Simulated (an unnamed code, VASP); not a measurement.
HgSe: VASP beside the unnamed code

Contents of POSCAR:

```
HgSe
1.0
    0.0000000000      3.1276122096      3.0926650940
    3.1276122096      0.0000000000      3.0926650940
    3.1276122096      3.1276122096      0.0000000000
Hg Se
1 1
Direct
    0.0000000000      0.0000000000      0.0000000000
    0.2500000000      0.2500000000      0.2500000000
```

The input INCAR.step1:

```
SYSTEM = HgSe
PREC = Accurate
ENCUT = 400
EDIFF = 1E-5
ISMEAR = -1
SIGMA = 0.02
LREAL = .FALSE.
LASPH = .TRUE.
NELM = 120
ALGO = Normal
ISIF = 2
LWAVE = .TRUE.
LCHARG = .FALSE.
GGA = PE
NBANDS = 16
GGA_COMPAT = .FALSE.
```

INCAR.step2

```
SYSTEM = HgSe
PREC = Accurate
ENCUT = 400
EDIFF = 1E-6
ISMEAR = -1
SIGMA = 0.02
LREAL = .FALSE.
LASPH = .TRUE.
NELM = 120
ALGO = Normal
ISIF = 2
LWAVE = .FALSE.
LCHARG = .FALSE.
GGA = PE
LHFCALC = .TRUE.
HFSCREEN = 0.2079
PRECFOCK = Normal
ISTART = 1
NBANDS = 16
GGA_COMPAT = .FALSE.
```

Contents of KPOINTS:

```
Automatic mesh
0
G
  6 6 6
  0 0 0
```

Input for the unnamed code:

```yaml
crystal:
  lattice:
    - [0.0, 3.1276122096, 3.092665094]
    - [3.1276122096, 0.0, 3.092665094]
    - [3.1276122096, 3.1276122096, 0.0]
  atoms:
    - { symbol: Hg, position: [0.0, 0.0, 0.0] }
    - { symbol: Se, position: [0.25, 0.25, 0.25] }
kpoints:
  mp_grid: { grid: [6, 6, 6] }
  band_path:
    path:
      - [0.0, 0.0, 0.0]
      - [-0.5, -0.5, 0.0]
      - [-0.375, -0.375, 0.25]
      - [-0.375, 0.0, 0.375]
      - [0.0, 0.0, 0.5]
      - [-0.5, -0.25, 0.25]
      - [-0.014974, 0.0, -0.014974]
    npoints: 1
hamiltonian:
  xc: hse06
scf:
  occupations: { method: fermi_dirac, width: 0.02 }
  n_extra_bands: 4
output:
  forces: true
  stress: true
  eigenvalues: true
```

Change from the starting cell: biaxial_xy strain +1.1%.

Alike in both runs: task single point; functional HSE06; k mesh 6 × 6 × 6; occupations fermi-dirac, width 0.02 eV; no spin polarisation.

|  | VASP | unnamed code |
| --- | --- | --- |
| version | VASP 6.6.1 | unnamed code |
| potentials or method | VASP PAW PBE potentials, release 64 (Hg, Se) | plane waves, PAW |
| plane-wave cutoff (eV) | 400 | 420 |
| valence electrons in the cell | 18 | 36 |

VASP gave:

| Item | Value |
| --- | --- |
| pressure (GPa) | -1.1 |
| traceless stress, the component that is largest in VASP (GPa) | 0.12 |

Estimate the unnamed code's values.

pressure (GPa): -1.2; traceless stress, the component that is largest in VASP (GPa): 0.12.

With one functional, cell and mesh, what is left measures potentials, basis and numerics. VASP's potentials hold 18 valence electrons a cell and the unnamed code's 36, so a difference there can come from the potentials and not from the codes. The unnamed code's warnings: stress exchange threshold loose, stress scf threshold loose.

Spin-orbit coupling is off throughout.

Cost of the runs:

|  | VASP | unnamed code |
| --- | --- | --- |
| wall time | not given | 104 s |
| run on | 1 core | 4 threads |
| processor | Intel Xeon 8259CL | Arm Neoverse N1 |
| launch command | `mpirun -np 1 vasp_std > vasp.out` | `dft run input.yaml --threads 4 --pin off --max-ram 3686MiB --backend cpu --events-out ev --progress --plain --runs-dir out` |

Each time is that of a single run on a host shared with other jobs, which can slow it. A run may also have computed things that aren't shown. The unnamed code was a development build. These times show the scale of the cost.
